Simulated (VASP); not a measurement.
Set up this calculation in VASP 6.6.1, as the native input.

* Task: single point
* Functional: PBE
* Dispersion: D3(BJ)
* Potentials or basis: VASP PAW PBE potentials, release 64 (Sc_sv, C, H)
* Cutoff: 520 eV
* k mesh: 4 × 4 × 1
* Occupations: gaussian, width 0.1 eV
* Spin: no spin polarisation
* Dipole correction: no
* Further INCAR settings: ALGO = Normal; EDIFF = 1e-06; NBANDS = 84; NELMDL = -8

The structure of Sc12H4C lies in POSCAR:

```
Sc12H4C
1.0
    6.6200000000      0.0000000000      0.0000000000
    3.3100000000      5.7330880000      0.0000000000
    0.0000000000      0.0000000000     17.2761400000
Sc C H
12 1 4
Direct
    0.0000000000      0.0000000000      0.0578833003
    0.5000000000      0.0000000000      0.0578833003
    0.0000000000      0.5000000000      0.0578833003
    0.5000000000      0.5000000000      0.0578833003
   -0.1669163029      0.3352709744      0.1998656529
    0.3324467791      0.3334858980      0.2026186405
   -0.1670278438      0.8318070471      0.1997065896
    0.3357285952      0.8321168278      0.1999377176
    0.0030869793     -0.0014585508      0.3393335548
    0.5011762804     -0.0057220472      0.3438045188
   -0.0044377545      0.5022661435      0.3430270303
    0.5017849712      0.5038436528      0.3436955825
    0.4455231251      0.2858150791      0.5407634460
    0.6152198266      0.1553147274      0.5170895814
    0.4070329422      0.4611335113      0.5235699062
    0.3082501053      0.2540653484      0.5188000329
    0.4511305574      0.2730129033      0.6040768945
```

The input as run:

INCAR

```
SYSTEM = Sc12H4C
ALGO = Normal
EDIFF = 1E-6
ENCUT = 520
GGA = PE
GGA_COMPAT = .False.
ISIF = 2
ISMEAR = 0
IVDW = 12
LASPH = .True.
LCHARG = .False.
LREAL = .False.
LWAVE = .False.
NBANDS = 84
NELM = 120
NELMDL = -8
PREC = Accurate
SIGMA = 0.1
```

KPOINTS

```
k-points
0
Gamma
  4 4 1
  0 0 0
```

Potentials or basis: VASP PAW PBE potentials, release 64 (Sc_sv, C, H).

Run with:

```sh
$ cat potpaw_PBE.64/Sc_sv/POTCAR potpaw_PBE.64/C/POTCAR potpaw_PBE.64/H/POTCAR > POTCAR
$ mpirun -np 1 vasp_std > vasp.out
```

Results of the run:

- Largest force: 0.041 eV/Å
- Band gap on the k mesh: zero (bands 70 and 71 overlap by 0.02 eV)
- Dispersion energy per atom: -0.207 eV

Caveat: there is no dipole correction, which matters where the two faces differ.

Run time: 28 min on 1 thread of Intel(R) Xeon(R) Platinum 8488C (Sapphire Rapids) (shared host), peak memory 0.88 GiB.
